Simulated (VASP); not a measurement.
Wanted: the native input for a VASP 6.6.1 run.

```
Task                   : single point
Functional             : PBE
Potentials or basis    : VASP PAW PBE potentials, release 64 (Ba_sv)
Cutoff                 : 400 eV
k mesh                 : 6 × 6 × 6
Occupations            : gaussian, width 0.1 eV
Spin                   : no spin polarisation
Dipole correction      : no
Further INCAR settings : ALGO = Normal; EDIFF = 1e-06; NBANDS = 17
```

The structure of Ba lies in POSCAR:

```
Ba
1.0
    0.0000000000      4.0992603600      4.0992603600
    4.0992603600      0.0000000000      4.0992603600
    4.0992603600      4.0992603600      0.0000000000
Ba
2
Direct
    0.2500000000      0.2500000000      0.2500000000
    0.7500000000      0.7500000000      0.7500000000
```

One way to write it, as run:

INCAR

```
PREC     = Accurate       # precision mode
ENCUT    = 400            # plane-wave cutoff, eV
EDIFF    = 1E-6           # SCF threshold, eV
ISMEAR   = 0              # smearing method
SIGMA    = 0.1            # smearing width, eV
LREAL    = False          # projectors in reciprocal space
LASPH    = True           # aspherical terms in the spheres
NELM     = 120            # most SCF steps
ALGO     = Normal         # electronic algorithm
ISIF     = 2              # what is computed and relaxed
LWAVE    = False          # write WAVECAR
LCHARG   = False          # write CHGCAR
GGA      = PE             # functional
NBANDS   = 17             # bands
GGA_COMPAT= False
```

KPOINTS

```
Automatic mesh
0
Gamma
  6 6 6
```

Potentials or basis: VASP PAW PBE potentials, release 64 (Ba_sv).

Run with:

```console
$ cat potpaw_PBE.64/Ba_sv/POTCAR > POTCAR
$ mpirun -np 1 vasp_std > vasp.out
```

It gave:

```yaml
Pressure: -0.6 GPa
Band_gap_on_the_k_mesh: zero (band 10 reaches 1.35 eV, above the bottom of band 11 at 1.34 eV)
```

Caveat: spin-orbit coupling is left out, which moves the levels of the heavy elements.

Wall time 31 s on 1 thread of Intel(R) Xeon(R) Platinum 8259CL CPU @ 2.50GHz (Skylake/Cascade Lake), on a shared host, peak memory 0.23 GiB.
